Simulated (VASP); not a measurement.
Set up this calculation in VASP 6.6.1, as the native input.

```
Task                   : single point
Functional             : PBE
Potentials or basis    : VASP PAW PBE potentials, release 64 (Ca_sv, F)
Cutoff                 : 600 eV
k mesh                 : 6 × 6 × 8
Occupations            : gaussian, width 0.05 eV
Spin                   : no spin polarisation
Dipole correction      : no
Further INCAR settings : ALGO = Normal; EDIFF = 1e-06; NBANDS = 19
```

The structure of CaF2 lies in POSCAR:

```
CaF2
1.0
    3.7470998579      0.0000000000      0.0000000000
    0.0000000000      3.7470998579      0.0000000000
    0.0000000000      0.0000000000      2.9743086651
Ca F
1 2
Direct
    0.0000000000      0.0000000000      0.5000000000
    0.0000000000      0.5000000000      0.0000000000
    0.5000000000      0.0000000000      0.0000000000
```

This cell differs from its parent crystal: strain -0.0150 x Voigt [0, 0, 1, 0, 0, 0].

These files were run (other wordings do the same):

INCAR

```
SYSTEM = CaF2
PREC = Accurate
ENCUT = 600
EDIFF = 1E-6
ISMEAR = 0
SIGMA = 0.05
LREAL = .FALSE.
LASPH = .TRUE.
NELM = 120
ALGO = Normal
ISIF = 2
LWAVE = .FALSE.
LCHARG = .TRUE.
GGA = PE
LELF = .TRUE.
LVHAR = .TRUE.
NBANDS = 19
GGA_COMPAT = .FALSE.
```

KPOINTS

```
Automatic mesh
0
G
  6 6 8
  0 0 0
```

Potentials or basis: VASP PAW PBE potentials, release 64 (Ca_sv, F).

The run is started by

```console
$ cat potpaw_PBE.64/Ca_sv/POTCAR potpaw_PBE.64/F/POTCAR > POTCAR
$ mpirun -np 1 vasp_std > vasp.out
```

Results of the run:

```json
{
  "Pressure": "1.4 GPa",
  "Band gap on the k mesh": "5.17 eV, indirect (least direct gap 5.78 eV)"
}
```

Caveat: the cell differs from its parent crystal (strain -0.0150 x Voigt [0, 0, 1, 0, 0, 0]).

Wall time 59 s on 1 thread of AMD EPYC 7R13 (shared host), peak memory 0.16 GiB.
